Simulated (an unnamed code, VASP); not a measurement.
## Two plane-wave programs on C

```
C
1.0
     2.52210    0.00000    0.00000
    -1.26105    2.18420    0.00000
     0.00000    0.00000    8.23710
C
8
Cartesian
  1.2611 0.7281 6.9501
  0.0000 1.4561 2.8315
  1.2611 0.7281 5.4056
  0.0000 1.4561 1.2870
  0.0000 0.0000 7.4649
  0.0000 0.0000 3.3463
  0.0000 0.0000 4.8908
  0.0000 0.0000 0.7722
```

Alike in both runs: task single point; functional LDA; k mesh 12 × 12 × 4; occupations fermi-dirac, width 0.05 eV; no spin polarisation.

|  | VASP | unnamed code |
| --- | --- | --- |
| version | VASP 6.6.1 | unnamed code |
| potentials or method | VASP PAW LDA potentials, release 64 (C_h) | unnamed-code PAW |
| plane-wave cutoff (eV) | 1300 | 420 |
| valence electrons in the cell | 32 | 32 |

|  | VASP | unnamed code | unnamed code less VASP |
| --- | --- | --- | --- |
| gap on the k mesh at the Fermi level (eV) | 4.38 | 4.38 | +0.007 |
| least direct gap on the mesh (eV) | 5.13 | 5.14 | 0.000 |
| pressure (GPa) | -11.7 | -12.6 | -0.82 |
| traceless stress, the component that is largest in VASP (GPa) | 8.32 | 8.31 | -0.006 |
| rms of the force components (eV/Å) | 0.190 | 0.189 | -0.0003 |

LDA's correlation is that of Perdew and Zunger in VASP and of Perdew and Wang (1992) in the unnamed code. Atom by atom the forces differ by 0.001 eV/Å (rms over components).

Noted on the unnamed code's run: Pulay correction over one GPa.

Run times:

|  | VASP | unnamed code |
| --- | --- | --- |
| wall time | not given | 1.6 s |
| run on | 1 core | 2 threads |
| processor | Intel Xeon 6975P-C (Granite Rapids) | Arm Neoverse V1 |
| launch command | `mpirun -np 1 vasp_std > vasp.out` | `dft run input.yaml --threads 2 --pin off --max-ram 5120MiB --backend cpu --events-out ev --progress --plain --runs-dir out` |

Each time is that of a single run on a shared host, so it is rough. A run may also have computed things that aren't shown. The unnamed code was a development build.
